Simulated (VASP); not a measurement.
# GaSi2S2 (Cmmm) in VASP: single point with PBE

Aim: the single point of GaSi2S2 with PBE.

Everything below comes from runs of VASP 6.6.1. Logs are shortened: lines on timing, memory, paths and dates and some standing lists are left out, and cuts for length are marked.

## Step 1: The cell of the first run

The structure is orthorhombic, space group Cmmm (No. 65). Conventional cell: a = 4.636 Å, b = 8.955 Å, c = 7.179 Å, α = 90.00°, β = 90.00°, γ = 90.00°. Within 3.3 Å of Ga (site symmetry mmm) lie 2 Si at 2.50 Å and 4 S at 2.52 Å. Si (site symmetry mm2) has 1 Si at 2.18 Å and 1 Ga at 2.50 Å within 2.9 Å. Within 3.1 Å of S (site symmetry 2/m) lie 2 S at 2.32 Å and 2 Ga at 2.52 Å.

The cell was generated, and may not be a known phase.

## Step 2: Single point, PBE

INCAR

```
PREC = Accurate
ENCUT = 500
EDIFF = 1E-6
ISMEAR = 0
SIGMA = 0.2
LREAL = False
LASPH = True
NELM = 120
ALGO = Normal
ISIF = 2
LWAVE = False
LCHARG = False
GGA = PE
NBANDS = 24
GGA_COMPAT = False
```

KPOINTS

```
Automatic mesh
0
Gamma
  5 5 3
```

POSCAR

```
GaSi2S2
1.0
    2.3182136832     -4.4775968759      0.0000000000
    2.3182136832      4.4775968759      0.0000000000
    0.0000000000      0.0000000000      7.1789956013
Ga Si S
1 2 2
Direct
    0.5000000000      0.5000000000      0.5000000000
    0.5000000000      0.5000000000      0.8479980328
    0.5000000000      0.5000000000      0.1520019672
    0.0000000000      0.5000000000      0.5000000000
    0.5000000000      0.0000000000      0.5000000000
```

Potentials or basis: VASP PAW PBE potentials, release 64 (Ga_d, Si, S).

Run with:

```
$ cat potpaw_PBE.64/Ga_d/POTCAR potpaw_PBE.64/Si/POTCAR potpaw_PBE.64/S/POTCAR > POTCAR
$ mpirun -np 1 vasp_std > vasp.out
```

OUTCAR:

```text
PREC = Accurate
   ENCUT = 500
   EDIFF = 1E-6
   ISMEAR = 0
   LREAL = False
   LASPH = True
   NELM = 120
   ISIF = 2
   GGA = PE

 ion  position               nearest neighbor table
   1  0.500  0.500  0.500-   2 2.50   3 2.50   4 2.52   5 2.52   5 2.52   4 2.52
   2  0.500  0.500  0.848-   3 2.18   1 2.50
   3  0.500  0.500  0.152-   2 2.18   1 2.50
   4  0.000  0.500  0.500-   5 2.32   5 2.32   1 2.52   1 2.52
   5  0.500  0.000  0.500-   4 2.32   4 2.32   1 2.52   1 2.52

  LATTYP: Found a base centered orthorhombic cell.
 ALAT       =     4.6364273664
 B/A-ratio  =     1.9314858282
 C/A-ratio  =     1.5483895323

  Lattice vectors:

 A1 = (   2.3182136832,  -4.4775968759,   0.0000000000)
 A2 = (   2.3182136832,   4.4775968759,   0.0000000000)
 A3 = (   0.0000000000,   0.0000000000,   7.1789956013)

Analysis of symmetry for initial positions (statically):
=====================================================================
 Subroutine PRICEL returns:
 Original cell was already a primitive cell.

 Routine SETGRP: Setting up the symmetry group for a
 base centered orthorhombic supercell.

 Subroutine GETGRP returns: Found  8 space group operations
 (whereof  8 operations were pure point group operations)
 out of a pool of  8 trial point group operations.

The static configuration has the point symmetry D_2h.

Analysis of symmetry for dynamics (positions and initial velocities):
=====================================================================
 Subroutine PRICEL returns:
 Original cell was already a primitive cell.

 Routine SETGRP: Setting up the symmetry group for a
 base centered orthorhombic supercell.

 Subroutine GETGRP returns: Found  8 space group operations
 (whereof  8 operations were pure point group operations)
 out of a pool of  8 trial point group operations.

The dynamic configuration has the point symmetry D_2h.

 Subroutine INISYM returns: Found  8 space group operations
 (whereof  8 operations are pure point group operations),
 and found     1 'primitive' translations

----------------------------------------------------------------------------------------

                                     Primitive cell

  volume of cell :     149.0363

  direct lattice vectors                    reciprocal lattice vectors
     2.318213683 -4.477596876  0.000000000     0.215683310 -0.111667042  0.000000000
     2.318213683  4.477596876  0.000000000     0.215683310  0.111667042  0.000000000
     0.000000000  0.000000000  7.178995601     0.000000000  0.000000000  0.139295252

  length of vectors
     5.042121425  5.042121425  7.178995601     0.242876138  0.242876138  0.139295252

  position of ions in fractional coordinates (direct lattice)
     0.500000000  0.500000000  0.500000000
     0.500000000  0.500000000  0.847998033
     0.500000000  0.500000000  0.152001967
     0.000000000  0.500000000  0.500000000
     0.500000000  0.000000000  0.500000000

  ion indices of the primitive-cell ions
   primitive index   ion index
                 1           1
                 2           2
                 3           3
                 4           4
                 5           5

----------------------------------------------------------------------------------------

 KPOINTS: Automatic mesh

Automatic generation of k-mesh.
 Grid dimensions read from file:
 generate k-points for:    5    5    3

 Generating k-lattice:

  Cartesian coordinates                     Fractional coordinates (reciprocal lattice)
     0.043136662 -0.022333408  0.000000000     0.200000000  0.000000000  0.000000000
     0.043136662  0.022333408  0.000000000     0.000000000  0.200000000  0.000000000
     0.000000000  0.000000000  0.046431751     0.000000000  0.000000000  0.333333333

  Length of vectors
     0.048575228  0.048575228  0.046431751

  Shift w.r.t. Gamma in fractional coordinates (k-lattice)
     0.000000000  0.000000000  0.000000000

 Subroutine IBZKPT returns following result:
 ===========================================

 Found     18 irreducible k-points:

 Following reciprocal coordinates:
            Coordinates               Weight
  0.000000  0.000000  0.000000      1.000000
  0.200000  0.000000  0.000000      4.000000
  0.400000  0.000000  0.000000      4.000000
  0.200000  0.200000  0.000000      2.000000
  0.400000  0.200000  0.000000      4.000000
 -0.400000  0.200000  0.000000      4.000000
[... 10 lines left out ...]
  0.400000  0.400000  0.333333      4.000000
 -0.400000  0.400000  0.333333      4.000000
   k-points           NKPTS =     18   k-points in BZ     NKDIM =     18   number of bands    NBANDS=     24
   number of dos      NEDOS =    301   number of ions     NIONS =      5
   total plane-waves  NPLWV =  86400
   dimension x,y,z NGX =    40 NGY =   40 NGZ =   54
   dimension x,y,z NGXF=    80 NGYF=   80 NGZF=  108
   ions per type =               1   2   2
   NGX,Y,Z   is equivalent  to a cutoff of  13.19, 13.19, 12.50 a.u.
   NGXF,Y,Z  is equivalent  to a cutoff of  26.38, 26.38, 25.01 a.u.
 SYSTEM =  unknown system
   PREC   = accura    normal or accurate (medium, high low for compatibility)
   ISTART =      0    job   : 0-new  1-cont  2-samecut
   ICHARG =      2    charge: 1-file 2-atom 10-const
   ISPIN  =      1    spin polarized calculation?
   LNONCOLLINEAR =      F non collinear calculations
   LSORBIT =      F    spin-orbit coupling
   LASPH  =      T    aspherical Exc in radial PAW
   ENCUT  =  500.0 eV  36.75 Ry    6.06 a.u.   9.19  9.19 13.09*2*pi/ulx,y,z
   NELM   =    120;   NELMIN=  2; NELMDL= -5     # of ELM steps
   EDIFF  = 0.1E-05   stopping-criterion for ELM
   LREAL  =      F    real-space projection
   EDIFFG = 0.1E-04   stopping-criterion for IOM
   NSW    =      0    number of steps for IOM
   IBRION =     -1    ionic relax: 0-MD 1-quasi-New 2-CG
   NFREE  =      0    steps in history (QN), initial steepest desc. (CG)
   ISIF   =      2    stress and relaxation
   ISYM   =      2    0-nonsym 1-usesym 2-fastsym
   POTIM  = 0.5000    time-step for ionic-motion
   TEBEG  =    0.0;   TEEND  =   0.0 temperature during run
   PSTRESS=    0.0 pullay stress
   NELECT =      33.0000    total number of electrons
   NUPDOWN=      -1.0000    fix difference up-down
   EMIN   =  10.00;   EMAX   =-10.00  energy-range for DOS
   EFERMI =   0.00;   METHOD = LEGACY
   ISMEAR =     0;   SIGMA  =   0.20  broadening in eV -4-tet -1-fermi 0-gaus
   EFERMI_NEDOS =   21; number of points for ismear=-14 and -15
   IALGO  =     38    algorithm
   IMIX   =      4    mixing-type and parameters
     AMIX     =   0.40;   BMIX     =  1.00
     AMIX_MAG =   1.60;   BMIX_MAG =  1.00
  volume/ion in A,a.u.               =      29.81       201.15
  Fermi-wavevector in a.u.,A,eV,Ry     =   0.990411  1.871605 13.346143  0.980914
  Thomas-Fermi vector in A             =   2.122079
   LORBIT       =      0    0 simple, 1 ext, 2 COOP (PROOUT), +10 PAW based schemes
   GGA     = PE    functional components
   LHFCALC =     F    Hartree Fock is set to
   AEXX    =    0.0000 exact exchange contribution
   IVDW    =     0    specifies the selected vdW correction
   LEPSILON=     F    determine dielectric tensor
   LRPA    =     F    only Hartree local field effects (RPA)
 non-spin polarized calculation
 Gauss-broadening in eV      SIGMA  =   0.20
  energy-cutoff  :      500.00
  volume of cell :      149.04
 maximum number of plane-waves:      3818
 NGX is ok and might be reduce to    40

 number of electron      33.0000007 magnetization

 Free energy of the ion-electron system (eV)
  ---------------------------------------------------
  ext. energy  EPLUGINS =         0.00000000
  ---------------------------------------------------
  free energy    TOTEN  =       -17.37320959 eV

  energy without entropy =      -17.26858562  energy(sigma->0) =      -17.32089761

 E-fermi :   1.7772     XC(G=0):  -7.8108

 val. band max:        1.7699626669   @ k =   0.4000   0.0000   0.0000
 cond. band min:       1.7865775520   @ k =   0.2000   0.2000   0.3333
 fundamental gap:      0.0166148851
 Fermi energy:         1.7772056042

 k-point     1 :       0.0000    0.0000    0.0000
  band No.  band energies     occupation
      1     -13.9027      2.00000
      2     -13.2721      2.00000
      3     -13.1919      2.00000
      4     -13.1351      2.00000
      5     -13.1283      2.00000
      6     -12.7777      2.00000
[... 16 lines left out ...]
     23       6.7888      0.00000
     24       8.0103      0.00000

 k-point     2 :       0.2000    0.0000    0.0000
  band No.  band energies     occupation
      1     -13.7271      2.00000
      2     -13.2711      2.00000
      3     -13.1912      2.00000
      4     -13.1357      2.00000
      5     -13.1289      2.00000
      6     -12.6946      2.00000
[... 16 lines left out ...]
     23       6.7233      0.00000
     24       7.3497      0.00000

 k-point     3 :       0.4000    0.0000    0.0000
  band No.  band energies     occupation
      1     -13.4642      2.00000
      2     -13.2461      2.00000
      3     -13.1895      2.00000
      4     -13.1368      2.00000
      5     -13.1298      2.00000
      6     -12.2219      2.00000
[... 16 lines left out ...]
     23       5.3251      0.00000
     24       6.9996      0.00000
[... 352 lines left out ...]
 k-point    17 :       0.4000    0.4000    0.3333
  band No.  band energies     occupation
      1     -13.3077      2.00000
      2     -13.2705      2.00000
      3     -13.1917      2.00000
      4     -13.1362      2.00000
      5     -13.1320      2.00000
      6     -12.9436      2.00000
[... 16 lines left out ...]
     23       6.3700      0.00000
     24       7.3965      0.00000

 k-point    18 :      -0.4000    0.4000    0.3333
  band No.  band energies     occupation
      1     -13.4548      2.00000
      2     -13.2292      2.00000
      3     -13.1931      2.00000
      4     -13.1358      2.00000
      5     -13.1321      2.00000
      6     -13.0972      2.00000
[... 16 lines left out ...]
     23       6.7420      0.00000
     24       7.9082      0.00000

------------------------ aborting loop because EDIFF is reached ----------------------------------------

  FORCE on cell =-STRESS in cart. coord.  units (eV):
  Direction    XX          YY          ZZ          XY          YZ          ZX
  --------------------------------------------------------------------------------------
  -------------------------------------------------------------------------------------
  Total       -0.0720116      0.0095764      0.0436379      0.0000000      0.0000000      0.0000000
  in kB       -0.7741428      0.1029484      0.4691183      0.0000000      0.0000000      0.0000000
  external PRESSURE =      -0.0673587 kB  Pullay stress =       0.0000000 kB

 VOLUME and BASIS-vectors are now :
 -----------------------------------------------------------------------------
  energy-cutoff  :      500.00
  volume of cell :      149.04
      direct lattice vectors                 reciprocal lattice vectors
     2.318213683 -4.477596876  0.000000000     0.215683310 -0.111667042  0.000000000
     2.318213683  4.477596876  0.000000000     0.215683310  0.111667042  0.000000000
     0.000000000  0.000000000  7.178995601     0.000000000  0.000000000  0.139295252

 POSITION                                       TOTAL-FORCE (eV/Angst)
 -----------------------------------------------------------------------------------
      2.31821      0.00000      3.58950        -0.000000      0.000000      0.000000
      2.31821      0.00000      6.08777         0.000000     -0.000000     -0.027959
      2.31821      0.00000      1.09122         0.000000     -0.000000      0.027959
      1.15911      2.23880      3.58950        -0.000000     -0.000000      0.000000
      1.15911     -2.23880      3.58950        -0.000000     -0.000000      0.000000
 -----------------------------------------------------------------------------------
    total drift:                                0.000000      0.000000     -0.000000

  FREE ENERGIE OF THE ION-ELECTRON SYSTEM (eV)
  ---------------------------------------------------
  free  energy   TOTEN  =       -17.3732095907 eV

  energy  without entropy=      -17.2685856198  energy(sigma->0) =      -17.32089761
```

Wall time 1.9 min (1 thread of Intel Xeon (Emerald Rapids), shared host); peak memory 0.3 GiB.

Results:

| Quantity | Value |
| --- | --- |
| Free energy | -17.3732 eV |
| Pressure | 0.0 GPa |
| Largest force | 0.028 eV/Å |
| Band gap on the k mesh | zero (an odd number of electrons rules out a gap without spin polarisation) |

Forces on the atoms (eV/Å):
```
Ga   0.000  0.000  0.000
Si   0.000  0.000 -0.028
Si   0.000  0.000  0.028
S    0.000  0.000  0.000
S    0.000  0.000  0.000
```

Caveat: an odd number of electrons without spin polarisation forces a metal; a magnetic or distorted state may lie lower.
